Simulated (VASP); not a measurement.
**CdTe: single point with PBE**

CdTe:

```xyz
4
Lattice="4.5821 0.0000 0.0000 0.0000 6.4800 0.0000 0.0000 0.0000 4.5362" Properties=species:S:1:pos:R:3 pbc="T T T"
Cd    0.0000    0.0000    0.0000
Cd    2.2910    3.2400    2.2681
Te    2.2910    1.6200    0.0000
Te    0.0000    4.8600    2.2681
```

```yaml
Program: VASP 6.6.1
Task: single point
Functional: PBE
Potentials_or_basis: VASP PAW PBE potentials, release 64 (Cd, Te)
Cutoff: 520 eV
k_mesh: 6 × 4 × 6
Occupations: gaussian, width 0.01 eV
Spin: no spin polarisation
Dipole_correction: no
Further_INCAR_settings: ALGO = Normal; EDIFF = 1e-07; NBANDS = 26
```

* Pressure: 3.2 GPa
* Largest force: 0.072 eV/Å
* Band gap on the k mesh: 0.78 eV

Forces on the atoms (eV/Å):
```
Cd   0.000  0.072  0.000
Cd   0.000  0.072  0.000
Te   0.000 -0.072  0.000
Te   0.000 -0.072  0.000
```

Stress tensor (GPa, compression positive):
```
2.83 0.00 0.00
0.00 3.15 0.00
0.00 0.00 3.68
```

Levels at points of the mesh, in eV from the valence-band top:
| k point | band 14 | band 15 | band 16 | band 17 | band 18 | band 19 | band 20 | band 21 | band 22 | band 23 |
| --- | --- | --- | --- | --- | --- | --- | --- | --- | --- | --- |
| (0.00, 0.00, 0.00) | -1.95 | -1.87 | -0.04 | -0.03 | 0.00 | 0.78 | 2.55 | 2.69 | 4.52 | 4.57 |
| (0.50, 0.00, 0.00) | -3.77 | -2.23 | -2.23 | -0.81 | -0.81 | 3.19 | 3.19 | 5.19 | 5.19 | 5.67 |
| (0.00, 0.50, 0.00) | -2.72 | -1.15 | -1.15 | -1.09 | -1.09 | 2.95 | 2.95 | 3.32 | 3.32 | 6.44 |
| (0.50, 0.50, 0.00) | -4.50 | -0.81 | -0.81 | -0.78 | -0.78 | 1.83 | 1.83 | 5.14 | 5.14 | 5.22 |
| (0.00, 0.00, 0.50) | -3.79 | -2.22 | -2.22 | -0.85 | -0.85 | 3.11 | 3.11 | 5.19 | 5.19 | 5.63 |
| (0.50, 0.00, 0.50) | -4.37 | -1.93 | -1.93 | -1.93 | -1.93 | 2.55 | 2.55 | 2.63 | 2.63 | 8.87 |
| (0.00, 0.50, 0.50) | -4.51 | -0.84 | -0.84 | -0.82 | -0.82 | 1.78 | 1.78 | 5.13 | 5.13 | 5.16 |
| (0.50, 0.50, 0.50) | -4.25 | -2.39 | -2.39 | -2.26 | -2.26 | 4.25 | 4.25 | 4.64 | 4.64 | 5.52 |

Wall time 5.1 min on 1 thread of AMD EPYC 7R13 Processor (Zen 3), on a shared host, peak memory 0.29 GiB.

Caveat: spin-orbit coupling is left out, which moves the levels of the heavy elements. Expect the measured gap to be larger: semilocal functionals such as PBE lack the derivative discontinuity.
